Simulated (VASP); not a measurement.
Runs of VASP 6.6.1 on P. It takes space group Cmce (No. 64, orthorhombic). Conventional cell: a = 3.308 Å, b = 10.997 Å, c = 4.547 Å, α = 90.00°, β = 90.00°, γ = 90.00°. Within 2.9 Å of P (site symmetry m) lie 3 P at 2.21 to 2.25 Å. 

```csv
smearing,gap on the mesh (eV),pressure (GPa),largest force (eV/Å)
fermi-dirac 0.6 eV,0.29,(a),0.10
methfessel-paxton 0.3 eV,0.29,-0.7,0.10
fermi-dirac 0.2 eV,0.29,-0.7,0.10
methfessel-paxton 0.2 eV,0.29,-0.7,0.10
methfessel-paxton 0.6 eV,0.28,-0.7,0.09
fermi-dirac 0.3 eV,0.29,-0.7,0.10
methfessel-paxton 0.1 eV,0.29,-0.7,0.10
fermi-dirac 0.1 eV,0.29,-0.7,0.10
```

Alike in all rows: task single point; level r2SCAN; potentials or basis VASP PAW PBE potentials, release 64 (P); no spin polarisation; cell as given; k mesh 10 × 10 × 7; cutoff (eV) 520.

Estimate the missing entries.

(a) -0.3.

Caveats: the PAW data sets were made with another functional, which shifts forces and pressure a little; so wide a smearing shifts energies and pressures (at least some runs); the smearing spreads over this small gap (at least some runs).

A k mesh can miss the band edges.

Run times: 8 timed runs behind this (r2SCAN single point; inputs of 4 atoms) took 14 to 17 min of wall time each (median 15 min), on one MPI rank of Intel Xeon 6975P-C (Granite Rapids). Launch command: `mpirun -np 1 vasp_std > vasp.out`. The hosts were shared, so the times are rough.
